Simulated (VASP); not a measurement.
# Rh (Fm-3m) in VASP: single point with PBE

Aim: the single point of Rh with PBE.

Everything below comes from runs of VASP 6.6.1. Logs are shortened: lines on timing, memory, paths and dates and some standing lists are left out, and cuts for length are marked.

### Step 1. The cell of the first run

Symmetry: Fm-3m, No. 225, cubic system. The conventional cell has a = 3.830 Å, b = 3.830 Å, c = 3.830 Å, α = 90.00°, β = 90.00°, γ = 90.00°. Rh (site symmetry m-3m) has 12 Rh at 2.71 Å within 3.6 Å.

### Step 2. Single point, PBE

Contents of INCAR:

```
PREC = Accurate ; ENCUT = 500
EDIFF = 1E-6 ; ISMEAR = 0
SIGMA = 0.1 ; LREAL = F
LASPH = T ; NELM = 120
ALGO = Normal ; ISIF = 2
LWAVE = F ; LCHARG = F
GGA = PE ; NBANDS = 14
GGA_COMPAT = F
```

Contents of KPOINTS:

```
regular mesh
0
Gamma
  18 18 18
```

Contents of POSCAR:

```
Rh
1.0
    0.0000000000      1.9150505866      1.9150505866
    1.9150505866      0.0000000000      1.9150505866
    1.9150505866      1.9150505866      0.0000000000
Rh
1
Direct
    0.0000000000      0.0000000000      0.0000000000
```

Potentials or basis: VASP PAW PBE potentials, release 64 (Rh_pv).

The run is started by

```console
> cat potpaw_PBE.64/Rh_pv/POTCAR > POTCAR
> mpirun -np 1 vasp_std > vasp.out
```

OUTCAR:

```text
PREC = Accurate
   ENCUT = 500
   EDIFF = 1E-6
   ISMEAR = 0
   LREAL = F
   LASPH = T
   NELM = 120
   ISIF = 2
   GGA = PE

 ion  position               nearest neighbor table
   1  0.000  0.000  0.000-

  LATTYP: Found a face centered cubic cell.
 ALAT       =     3.8301011732

  Lattice vectors:

 A1 = (   0.0000000000,   1.9150505866,   1.9150505866)
 A2 = (   1.9150505866,   0.0000000000,   1.9150505866)
 A3 = (   1.9150505866,   1.9150505866,   0.0000000000)

Analysis of symmetry for initial positions (statically):
=====================================================================
 Subroutine PRICEL returns:
 Original cell was already a primitive cell.

 Routine SETGRP: Setting up the symmetry group for a
 face centered cubic supercell.

 Subroutine GETGRP returns: Found 48 space group operations
 (whereof 48 operations were pure point group operations)
 out of a pool of 48 trial point group operations.

The static configuration has the point symmetry O_h .

Analysis of symmetry for dynamics (positions and initial velocities):
=====================================================================
 Subroutine PRICEL returns:
 Original cell was already a primitive cell.

 Routine SETGRP: Setting up the symmetry group for a
 face centered cubic supercell.

 Subroutine GETGRP returns: Found 48 space group operations
 (whereof 48 operations were pure point group operations)
 out of a pool of 48 trial point group operations.

The dynamic configuration has the point symmetry O_h .

 Subroutine INISYM returns: Found 48 space group operations
 (whereof 48 operations are pure point group operations),
 and found     1 'primitive' translations

----------------------------------------------------------------------------------------

                                     Primitive cell

  volume of cell :      14.0466

  direct lattice vectors                    reciprocal lattice vectors
     0.000000000  1.915050587  1.915050587    -0.261089709  0.261089709  0.261089709
     1.915050587  0.000000000  1.915050587     0.261089709 -0.261089709  0.261089709
     1.915050587  1.915050587  0.000000000     0.261089709  0.261089709 -0.261089709

  length of vectors
     2.708290512  2.708290512  2.708290512     0.452220641  0.452220641  0.452220641

  position of ions in fractional coordinates (direct lattice)
     0.000000000  0.000000000  0.000000000

  ion indices of the primitive-cell ions
   primitive index   ion index
                 1           1

[... 75 lines left out ...]
   IBRION =     -1    ionic relax: 0-MD 1-quasi-New 2-CG
   NFREE  =      0    steps in history (QN), initial steepest desc. (CG)
   ISIF   =      2    stress and relaxation
   ISYM   =      2    0-nonsym 1-usesym 2-fastsym
   POTIM  = 0.5000    time-step for ionic-motion
   TEBEG  =    0.0;   TEEND  =   0.0 temperature during run
   PSTRESS=    0.0 pullay stress
   NELECT =      15.0000    total number of electrons
   NUPDOWN=      -1.0000    fix difference up-down
   EMIN   =  10.00;   EMAX   =-10.00  energy-range for DOS
   EFERMI =   0.00;   METHOD = LEGACY
   ISMEAR =     0;   SIGMA  =   0.10  broadening in eV -4-tet -1-fermi 0-gaus
   EFERMI_NEDOS =   21; number of points for ismear=-14 and -15
   IALGO  =     38    algorithm
   IMIX   =      4    mixing-type and parameters
     AMIX     =   0.40;   BMIX     =  1.00
     AMIX_MAG =   1.60;   BMIX_MAG =  1.00
  volume/ion in A,a.u.               =      14.05        94.79
  Fermi-wavevector in a.u.,A,eV,Ry     =   1.673330  3.162136 38.096778  2.800034
  Thomas-Fermi vector in A             =   2.758321
   LORBIT       =      0    0 simple, 1 ext, 2 COOP (PROOUT), +10 PAW based schemes
   GGA     = PE    functional components
   LHFCALC =     F    Hartree Fock is set to
   AEXX    =    0.0000 exact exchange contribution
   IVDW    =     0    specifies the selected vdW correction
   LEPSILON=     F    determine dielectric tensor
   LRPA    =     F    only Hartree local field effects (RPA)
 non-spin polarized calculation
 Gauss-broadening in eV      SIGMA  =   0.10
  energy-cutoff  :      500.00
  volume of cell :       14.05
 maximum number of plane-waves:       368
   NGX =  9   NGY =  9   NGZ =  9

 number of electron      15.0000003 magnetization

 Free energy of the ion-electron system (eV)
  ---------------------------------------------------
  ext. energy  EPLUGINS =         0.00000000
  ---------------------------------------------------
  free energy    TOTEN  =        -7.26166190 eV

  energy without entropy =       -7.25449653  energy(sigma->0) =       -7.25807922

 E-fermi :  11.5165     XC(G=0): -13.8946

 val. band max:       11.5163150930   @ k =   0.5000   0.3889   0.0556
 cond. band min:      11.5244448359   @ k =  -0.4444   0.3333   0.1667
 fundamental gap:      0.0081297428
 Fermi energy:        11.5165018178

 k-point     1 :       0.0000    0.0000    0.0000
  band No.  band energies     occupation
      1     -34.8341      2.00000
      2     -34.8341      2.00000
      3     -34.8341      2.00000
      4       3.7131      2.00000
      5       8.5343      2.00000
      6       8.5343      2.00000
      7       8.5343      2.00000
      8      10.5493      2.00000
      9      10.5493      2.00000
     10      27.5240      0.00000
     11      32.0972      0.00000
     12      32.8630      0.00000
     13      32.8630      0.00000
     14      32.8630      0.00000
[... 377 lines left out ...]
      1     -35.1617      2.00000
      2     -34.9012      2.00000
      3     -34.8717      2.00000
      4       5.5221      2.00000
      5       8.2010      2.00000
      6       8.9138      2.00000
      7       8.9648      2.00000
      8      10.3676      2.00000
      9      11.0246      2.00000
     10      26.8220      0.00000
     11      29.1337      0.00000
     12      32.0973      0.00000
     13      34.1678      0.00000
     14      36.0331      0.00000

 [... further k-points ...]
[... 5 lines left out ...]
  --------------------------------------------------------------------------------------
  -------------------------------------------------------------------------------------
  Total        0.0040930      0.0040930      0.0040930      0.0000000      0.0000000      0.0000000
  in kB        0.4668507      0.4668507      0.4668507      0.0000000      0.0000000      0.0000000
  external PRESSURE =       0.4668507 kB  Pullay stress =       0.0000000 kB

 VOLUME and BASIS-vectors are now :
 -----------------------------------------------------------------------------
  energy-cutoff  :      500.00
  volume of cell :       14.05
      direct lattice vectors                 reciprocal lattice vectors
     0.000000000  1.915050587  1.915050587    -0.261089709  0.261089709  0.261089709
     1.915050587  0.000000000  1.915050587     0.261089709 -0.261089709  0.261089709
     1.915050587  1.915050587  0.000000000     0.261089709  0.261089709 -0.261089709

 POSITION                                       TOTAL-FORCE (eV/Angst)
 -----------------------------------------------------------------------------------
      0.00000      0.00000      0.00000         0.000000      0.000000      0.000000
 -----------------------------------------------------------------------------------
    total drift:                                0.000000     -0.000000      0.000000

  FREE ENERGIE OF THE ION-ELECTRON SYSTEM (eV)
  ---------------------------------------------------
  free  energy   TOTEN  =        -7.2616619036 eV

  energy  without entropy=       -7.2544965326  energy(sigma->0) =       -7.25807922
```

OSZICAR:

```text
N       E                     dE             d eps       ncg     rms          rms(c)
DAV:   1     0.120387543015E+03    0.12039E+03   -0.85359E+03  5486   0.111E+03
DAV:   2    -0.619687058046E+01   -0.12658E+03   -0.12099E+03  6102   0.337E+02
DAV:   3    -0.776022676330E+01   -0.15634E+01   -0.15611E+01  6498   0.415E+01
DAV:   4    -0.776617396829E+01   -0.59472E-02   -0.59467E-02  6354   0.261E+00
DAV:   5    -0.776622846301E+01   -0.54495E-04   -0.54494E-04  6324   0.220E-01    0.960E+00
DAV:   6    -0.727968964532E+01    0.48654E+00   -0.82333E-01  5838   0.126E+01    0.328E+00
DAV:   7    -0.726502032076E+01    0.14669E-01   -0.17288E-02  6342   0.151E+00    0.158E+00
DAV:   8    -0.726177608067E+01    0.32442E-02   -0.31153E-03  5874   0.745E-01    0.173E-01
DAV:   9    -0.726166052387E+01    0.11556E-03   -0.85293E-05  5898   0.126E-01    0.111E-02
DAV:  10    -0.726166170905E+01   -0.11852E-05   -0.31876E-06  6318   0.219E-02    0.268E-03
DAV:  11    -0.726166190356E+01   -0.19451E-06   -0.24660E-07  2952   0.689E-03
   1 F= -.72616619E+01 E0= -.72580792E+01  d E =-.716537E-02
```

It took 43 s on 1 thread of Intel Xeon 8481C, shared host; peak memory 0.15 GiB.

Results:

```yaml
Free_energy: -7.2617 eV
Pressure: 0.0 GPa
Band_gap_on_the_k_mesh: zero (an odd number of electrons rules out a gap without spin polarisation)
```
